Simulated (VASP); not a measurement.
Here is a VASP 6.6.1 calculation.

File INCAR:

```
ALGO = Normal
EDIFF = 1E-7
ENCUT = 520
GGA = PE
ISIF = 2
ISMEAR = -1
LASPH = T
LCHARG = T
LELF = T
LREAL = F
LVHAR = T
LWAVE = F
NBANDS = 38
NELM = 80
PREC = Accurate
SIGMA = 0.05
```

KPOINTS

```
k-points
0
Gamma
  11 11 7
```

File POSCAR:

```
TaSi2
1.0
    4.7839004637      0.0000000000      0.0000000000
   -2.3919502318      4.1429793307      0.0000000000
    0.0000000000      0.0000000000      6.7671000000
Ta Si
3 6
Direct
    0.5000000000      0.0000000000      0.0000000000
    0.5000000000      0.5000000000      0.6666666667
    0.0000000000      0.5000000000      0.3333333333
    0.1598038371      0.3196076741      0.0000000000
    0.8401961629      0.1598038371      0.6666666667
    0.6803923259      0.8401961629      0.3333333333
    0.8401961629      0.6803923259      0.0000000000
    0.1598038371      0.8401961629      0.6666666667
    0.3196076741      0.1598038371      0.3333333333
```

Potentials or basis: VASP PAW PBE potentials, release 64 (Ta_pv, Si).

Command:

```bash
$ cat potpaw_PBE.64/Ta_pv/POTCAR potpaw_PBE.64/Si/POTCAR > POTCAR
$ mpirun -np 1 vasp_std > vasp.out
```

Estimate the largest force.

0.008 eV/Å.

Estimate the pressure.

-3.3 GPa.

What does it give for the band gap on the k mesh?

Zero (an odd number of electrons rules out a gap without spin polarisation).

Stress tensor (GPa, compression positive):
```
-0.29  0.00  0.00
 0.00 -0.29  0.00
 0.00  0.00 -9.46
```

Caveat: the cell differs from its parent crystal (z stretched by +3 %, then relaxed in part); the stress differs along the axes, from -9 to -0 GPa; spin-orbit coupling is left out, which moves the levels of the heavy elements; an odd number of electrons without spin polarisation forces a metal; a magnetic or distorted state may lie lower.

Timing: the PBE single point behind this (9 atoms in its input) took 2.5 min of wall time on one MPI rank of Intel Xeon 6975P-C (Granite Rapids). The host was shared, so the time is rough.
